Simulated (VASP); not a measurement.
# Mg2C (Fm-3m) in VASP: notebook

Mg2C is run at these levels: PBE, PBEsol, LDA, r2SCAN; tasks: single point.

Program: VASP 6.6.1. These are calculated values, not measurements. Logs are shortened: lines on timing, memory, paths and dates and some standing lists are left out, and cuts for length are marked.

## 1. The cell of the first run

Symmetry: Fm-3m, No. 225, cubic system. The conventional cell has a = 5.422 Å, b = 5.422 Å, c = 5.422 Å, α = 90.00°, β = 90.00°, γ = 90.00°. Within 3.1 Å of C (site symmetry m-3m) lie 8 Mg at 2.35 Å. Within 3.1 Å of Mg (site symmetry -43m) lie 4 C at 2.35 Å and 6 Mg at 2.71 Å.

## 2. Single point, PBE

INCAR reads:

```
SYSTEM = Mg2C
  ALGO = Normal
  EDIFF = 1E-6
  ENCUT = 600
  GGA = PE
  GGA_COMPAT = .False.
  ISIF = 2
  ISMEAR = 0
  LASPH = .True.
  LCHARG = .False.
  LREAL = .False.
  LWAVE = .False.
  NBANDS = 11
  NELM = 120
  PREC = Accurate
  SIGMA = 0.01
```

KPOINTS reads:

```
k-points
0
Gamma
  4 4 4
  0 0 0
```

POSCAR reads:

```
Mg2C
1.0
    0.0000000000      2.7109426181      2.7109426181
    2.7109426181      0.0000000000      2.7109426181
    2.7109426181      2.7109426181      0.0000000000
C Mg
1 2
Direct
    0.0000000000      0.0000000000      0.0000000000
    0.2500000000      0.2500000000      0.2500000000
    0.7500000000      0.7500000000      0.7500000000
```

Potentials or basis: VASP PAW PBE potentials, release 64 (C, Mg).

Launch:

```console
$ cat potpaw_PBE.64/C/POTCAR potpaw_PBE.64/Mg/POTCAR > POTCAR
$ mpirun -np 1 vasp_std > vasp.out
```

OUTCAR:

```text
SYSTEM = Mg2C
   EDIFF = 1E-6
   ENCUT = 600
   GGA = PE
   ISIF = 2
   ISMEAR = 0
   LASPH = .True.
   LREAL = .False.
   NELM = 120
   PREC = Accurate

 ion  position               nearest neighbor table
   1  0.000  0.000  0.000-   3 2.35   3 2.35   3 2.35   2 2.35   3 2.35   2 2.35   2 2.35   2 2.35

   2  0.250  0.250  0.250-   1 2.35   1 2.35   1 2.35   1 2.35   3 2.71   3 2.71   3 2.71   3 2.71
                             3 2.71   3 2.71
   3  0.750  0.750  0.750-   1 2.35   1 2.35   1 2.35   1 2.35   2 2.71   2 2.71   2 2.71   2 2.71
                             2 2.71   2 2.71

  LATTYP: Found a face centered cubic cell.
 ALAT       =     5.4218852362

  Lattice vectors:

 A1 = (   0.0000000000,   2.7109426181,   2.7109426181)
 A2 = (   2.7109426181,   0.0000000000,   2.7109426181)
 A3 = (   2.7109426181,   2.7109426181,   0.0000000000)

Analysis of symmetry for initial positions (statically):
=====================================================================
 Subroutine PRICEL returns:
 Original cell was already a primitive cell.

 Routine SETGRP: Setting up the symmetry group for a
 face centered cubic supercell.

 Subroutine GETGRP returns: Found 48 space group operations
 (whereof 48 operations were pure point group operations)
 out of a pool of 48 trial point group operations.

The static configuration has the point symmetry O_h .

Analysis of symmetry for dynamics (positions and initial velocities):
=====================================================================
 Subroutine PRICEL returns:
 Original cell was already a primitive cell.

 Routine SETGRP: Setting up the symmetry group for a
 face centered cubic supercell.

 Subroutine GETGRP returns: Found 48 space group operations
 (whereof 48 operations were pure point group operations)
 out of a pool of 48 trial point group operations.

The dynamic configuration has the point symmetry O_h .

 Subroutine INISYM returns: Found 48 space group operations
 (whereof 48 operations are pure point group operations),
 and found     1 'primitive' translations

----------------------------------------------------------------------------------------

                                     Primitive cell

  volume of cell :      39.8466

  direct lattice vectors                    reciprocal lattice vectors
     0.000000000  2.710942618  2.710942618    -0.184437692  0.184437692  0.184437692
     2.710942618  0.000000000  2.710942618     0.184437692 -0.184437692  0.184437692
     2.710942618  2.710942618  0.000000000     0.184437692  0.184437692 -0.184437692

  length of vectors
     3.833851817  3.833851817  3.833851817     0.319455454  0.319455454  0.319455454

  position of ions in fractional coordinates (direct lattice)
     0.000000000  0.000000000  0.000000000
     0.250000000  0.250000000  0.250000000
     0.750000000  0.750000000  0.750000000

  ion indices of the primitive-cell ions
   primitive index   ion index
                 1           1
                 2           2
                 3           3

----------------------------------------------------------------------------------------

 KPOINTS: k-points

Automatic generation of k-mesh.
 Grid dimensions read from file:
 generate k-points for:    4    4    4

 Generating k-lattice:

  Cartesian coordinates                     Fractional coordinates (reciprocal lattice)
    -0.046109423  0.046109423  0.046109423     0.250000000  0.000000000  0.000000000
     0.046109423 -0.046109423  0.046109423     0.000000000  0.250000000  0.000000000
     0.046109423  0.046109423 -0.046109423     0.000000000  0.000000000  0.250000000

  Length of vectors
     0.079863863  0.079863863  0.079863863

  Shift w.r.t. Gamma in fractional coordinates (k-lattice)
     0.000000000  0.000000000  0.000000000

 Subroutine IBZKPT returns following result:
 ===========================================

 Found      8 irreducible k-points:

 Following reciprocal coordinates:
            Coordinates               Weight
  0.000000  0.000000  0.000000      1.000000
  0.250000  0.000000  0.000000      8.000000
  0.500000  0.000000  0.000000      4.000000
  0.250000  0.250000  0.000000      6.000000
  0.500000  0.250000  0.000000     24.000000
 -0.250000  0.250000  0.000000     12.000000
  0.500000  0.500000  0.000000      3.000000
 -0.250000  0.500000  0.250000      6.000000
   k-points           NKPTS =      8   k-points in BZ     NKDIM =      8   number of bands    NBANDS=     11
   number of dos      NEDOS =    301   number of ions     NIONS =      3
   total plane-waves  NPLWV =  32768
   dimension x,y,z NGX =    32 NGY =   32 NGZ =   32
   dimension x,y,z NGXF=    64 NGYF=   64 NGZF=   64
   ions per type =               1   2
   NGX,Y,Z   is equivalent  to a cutoff of  13.88, 13.88, 13.88 a.u.
   NGXF,Y,Z  is equivalent  to a cutoff of  27.75, 27.75, 27.75 a.u.
 SYSTEM =  Mg2C
   PREC   = accura    normal or accurate (medium, high low for compatibility)
   ISTART =      0    job   : 0-new  1-cont  2-samecut
   ICHARG =      2    charge: 1-file 2-atom 10-const
   ISPIN  =      1    spin polarized calculation?
   LNONCOLLINEAR =      F non collinear calculations
   LSORBIT =      F    spin-orbit coupling
   LASPH  =      T    aspherical Exc in radial PAW
   ENCUT  =  600.0 eV  44.10 Ry    6.64 a.u.   7.66  7.66  7.66*2*pi/ulx,y,z
   NELM   =    120;   NELMIN=  2; NELMDL= -5     # of ELM steps
   EDIFF  = 0.1E-05   stopping-criterion for ELM
   LREAL  =      F    real-space projection
   EDIFFG = 0.1E-04   stopping-criterion for IOM
   NSW    =      0    number of steps for IOM
   IBRION =     -1    ionic relax: 0-MD 1-quasi-New 2-CG
   NFREE  =      0    steps in history (QN), initial steepest desc. (CG)
   ISIF   =      2    stress and relaxation
   ISYM   =      2    0-nonsym 1-usesym 2-fastsym
   POTIM  = 0.5000    time-step for ionic-motion
   TEBEG  =    0.0;   TEEND  =   0.0 temperature during run
   PSTRESS=    0.0 pullay stress
   NELECT =       8.0000    total number of electrons
   NUPDOWN=      -1.0000    fix difference up-down
   EMIN   =  10.00;   EMAX   =-10.00  energy-range for DOS
   EFERMI =   0.00;   METHOD = LEGACY
   ISMEAR =     0;   SIGMA  =   0.01  broadening in eV -4-tet -1-fermi 0-gaus
   EFERMI_NEDOS =   21; number of points for ismear=-14 and -15
   IALGO  =     38    algorithm
   IMIX   =      4    mixing-type and parameters
     AMIX     =   0.40;   BMIX     =  1.00
     AMIX_MAG =   1.60;   BMIX_MAG =  1.00
  volume/ion in A,a.u.               =      13.28        89.63
  Fermi-wavevector in a.u.,A,eV,Ry     =   0.958608  1.811507 12.502799  0.918930
  Thomas-Fermi vector in A             =   2.087731
   LORBIT       =      0    0 simple, 1 ext, 2 COOP (PROOUT), +10 PAW based schemes
   GGA     = PE    functional components
   LHFCALC =     F    Hartree Fock is set to
   AEXX    =    0.0000 exact exchange contribution
   IVDW    =     0    specifies the selected vdW correction
   LEPSILON=     F    determine dielectric tensor
   LRPA    =     F    only Hartree local field effects (RPA)
 non-spin polarized calculation
 Gauss-broadening in eV      SIGMA  =   0.01
  energy-cutoff  :      600.00
  volume of cell :       39.85
 maximum number of plane-waves:      1363
 NGX is ok and might be reduce to    32
   NGX = 15   NGY = 15   NGZ = 15

 number of electron       8.0000000 magnetization

 Free energy of the ion-electron system (eV)
  ---------------------------------------------------
  ext. energy  EPLUGINS =         0.00000000
  ---------------------------------------------------
  free energy    TOTEN  =       -11.40666964 eV

  energy without entropy =      -11.40666964  energy(sigma->0) =      -11.40666964

 E-fermi :   3.8753     XC(G=0):  -9.9328

 val. band max:        3.8052229458   @ k =   0.0000   0.0000   0.0000
 cond. band min:       4.4955719256   @ k =   0.5000   0.5000   0.0000
 fundamental gap:      0.6903489797
 Fermi energy:         3.8752660835

 k-point     1 :       0.0000    0.0000    0.0000
  band No.  band energies     occupation
      1      -6.9053      2.00000
      2       3.8052      2.00000
      3       3.8052      2.00000
      4       3.8052      2.00000
      5       5.2816      0.00000
      6      10.3763      0.00000
      7      10.3763      0.00000
      8      10.3763      0.00000
      9      13.4365      0.00000
     10      13.4365      0.00000
     11      14.4267      0.00000

 k-point     2 :       0.2500    0.0000    0.0000
  band No.  band energies     occupation
      1      -6.2809      2.00000
      2       1.0001      2.00000
      3       3.5722      2.00000
      4       3.5722      2.00000
      5       6.9748      0.00000
      6      10.0505      0.00000
      7      10.2338      0.00000
      8      10.2338      0.00000
      9      12.5854      0.00000
     10      12.5854      0.00000
     11      13.8411      0.00000

 k-point     3 :       0.5000    0.0000    0.0000
  band No.  band energies     occupation
      1      -5.3591      2.00000
      2      -0.9718      2.00000
      3       3.3809      2.00000
      4       3.3809      2.00000
      5       7.2281      0.00000
      6       9.3810      0.00000
      7       9.3810      0.00000
      8       9.6861      0.00000
      9      15.0776      0.00000
     10      15.2847      0.00000
     11      15.2847      0.00000

 k-point     4 :       0.2500    0.2500    0.0000
  band No.  band energies     occupation
      1      -6.0765      2.00000
      2       1.2964      2.00000
      3       2.9163      2.00000
      4       2.9163      2.00000
      5       6.6189      0.00000
      6       8.9215      0.00000
      7      10.2316      0.00000
      8      11.7841      0.00000
      9      11.7841      0.00000
     10      14.6317      0.00000
     11      16.7913      0.00000

 k-point     5 :       0.5000    0.2500    0.0000
  band No.  band energies     occupation
      1      -5.1602      2.00000
      2      -0.1618      2.00000
      3       1.7196      2.00000
      4       2.7398      2.00000
      5       6.3751      0.00000
      6       9.4219      0.00000
      7      10.7695      0.00000
      8      11.2426      0.00000
      9      12.8548      0.00000
     10      15.4889      0.00000
     11      17.5636      0.00000

 k-point     6 :      -0.2500    0.2500    0.0000
  band No.  band energies     occupation
      1      -5.4743      2.00000
      2       0.1585      2.00000
      3       1.6088      2.00000
      4       3.3267      2.00000
      5       7.8489      0.00000
      6       8.7473      0.00000
      7      10.4988      0.00000
      8      10.6854      0.00000
      9      12.3246      0.00000
     10      14.7453      0.00000
     11      17.1601      0.00000

 k-point     7 :       0.5000    0.5000    0.0000
  band No.  band energies     occupation
      1      -4.8698      2.00000
      2      -0.2611      2.00000
      3       2.2637      2.00000
      4       2.2637      2.00000
      5       4.4956      0.00000
      6       7.8901      0.00000
      7      12.8079      0.00000
      8      13.1479      0.00000
      9      13.1479      0.00000
     10      17.1233      0.00000
     11      17.5384      0.00000

 k-point     8 :      -0.2500    0.5000    0.2500
  band No.  band energies     occupation
      1      -4.8244      2.00000
      2       0.7250      2.00000
      3       0.7250      2.00000
      4       1.3413      2.00000
      5       6.9860      0.00000
      6       9.9854      0.00000
      7      10.7483      0.00000
      8      10.7483      0.00000
      9      14.1080      0.00000
     10      14.1080      0.00000
     11      18.9733      0.00000

------------------------ aborting loop because EDIFF is reached ----------------------------------------

  FORCE on cell =-STRESS in cart. coord.  units (eV):
  Direction    XX          YY          ZZ          XY          YZ          ZX
  --------------------------------------------------------------------------------------
  -------------------------------------------------------------------------------------
  Total        0.3801964      0.3801964      0.3801964     -0.0000000      0.0000000      0.0000000
  in kB       15.2871902     15.2871902     15.2871902     -0.0000000      0.0000000      0.0000000
  external PRESSURE =      15.2871902 kB  Pullay stress =       0.0000000 kB

 VOLUME and BASIS-vectors are now :
 -----------------------------------------------------------------------------
  energy-cutoff  :      600.00
  volume of cell :       39.85
      direct lattice vectors                 reciprocal lattice vectors
     0.000000000  2.710942618  2.710942618    -0.184437692  0.184437692  0.184437692
     2.710942618  0.000000000  2.710942618     0.184437692 -0.184437692  0.184437692
     2.710942618  2.710942618  0.000000000     0.184437692  0.184437692 -0.184437692

 POSITION                                       TOTAL-FORCE (eV/Angst)
 -----------------------------------------------------------------------------------
      0.00000      0.00000      0.00000         0.000000      0.000000      0.000000
      1.35547      1.35547      1.35547        -0.000000     -0.000000     -0.000000
      4.06641      4.06641      4.06641         0.000000      0.000000      0.000000
 -----------------------------------------------------------------------------------
    total drift:                                0.000000     -0.000000      0.000000

  FREE ENERGIE OF THE ION-ELECTRON SYSTEM (eV)
  ---------------------------------------------------
  free  energy   TOTEN  =       -11.4066696433 eV

  energy  without entropy=      -11.4066696433  energy(sigma->0) =      -11.40666964
```

It took 4.8 s on 1 thread of Intel Xeon Platinum 8375C at 2.90GHz (Ice Lake), shared host; peak memory 0.16 GiB.

Results:

| Property | Result |
| --- | --- |
| Free energy | -11.4067 eV |
| Pressure | 1.5 GPa |
| Band gap on the k mesh | 0.69 eV, indirect (least direct gap 1.48 eV) |

Levels at points of the mesh, in eV from the valence-band top:
```csv
k point,band 1,band 2,band 3,band 4,band 5,band 6,band 7,band 8
"(0.00, 0.00, 0.00)",-10.71,0.00,0.00,0.00,1.48,6.57,6.57,6.57
"(0.50, 0.00, 0.00)",-9.16,-4.78,-0.42,-0.42,3.42,5.58,5.58,5.88
"(0.50, 0.50, 0.00)",-8.68,-4.07,-1.54,-1.54,0.69,4.08,9.00,9.34
```

Caveat: the k points lie up to 0.50 Å⁻¹ apart. A hybrid or GW would open this gap; PBE tends to underestimate it.

## 3. Single point, PBEsol

INCAR reads:

```
PREC = Accurate ; ENCUT = 600
EDIFF = 1E-6 ; ISMEAR = 0
SIGMA = 0.01 ; LREAL = F
LASPH = T ; NELM = 120
ALGO = Normal ; ISIF = 2
LWAVE = F ; LCHARG = F
GGA = PS ; NBANDS = 11
GGA_COMPAT = F
```

KPOINTS reads:

```
Automatic mesh
0
Gamma
  4 4 4
```

POSCAR is that of step 2.

Potentials or basis: VASP PAW PBE potentials, release 64 (C, Mg).

Launch:

```console
$ cat potpaw_PBE.64/C/POTCAR potpaw_PBE.64/Mg/POTCAR > POTCAR
$ mpirun -np 1 vasp_std > vasp.out
```

It took 4.8 s on 1 thread of Intel Xeon Platinum 8375C at 2.90GHz (Ice Lake), shared host; peak memory 0.17 GiB.

It converged, with:

* Free energy: -12.2947 eV
* Pressure: -0.2 GPa
* Band gap on the k mesh: 0.63 eV, indirect (least direct gap 1.48 eV)

Levels at points of the mesh, in eV from the valence-band top:
| k point | band 1 | band 2 | band 3 | band 4 | band 5 | band 6 | band 7 | band 8 | band 9 |
| --- | --- | --- | --- | --- | --- | --- | --- | --- | --- |
| (0.00, 0.00, 0.00) | -10.69 | 0.00 | 0.00 | 0.00 | 1.48 | 6.52 | 6.52 | 6.52 | 9.58 |
| (0.50, 0.00, 0.00) | -9.13 | -4.81 | -0.43 | -0.43 | 3.41 | 5.52 | 5.52 | 5.84 | 11.25 |
| (0.50, 0.50, 0.00) | -8.63 | -4.09 | -1.55 | -1.55 | 0.63 | 4.05 | 8.99 | 9.30 | 9.30 |

Caveat: the k points lie up to 0.50 Å⁻¹ apart; the PAW data sets were made with another functional, which shifts forces and pressure a little. A k mesh can miss the band edges.

(Part 1 of 2 ends here.)
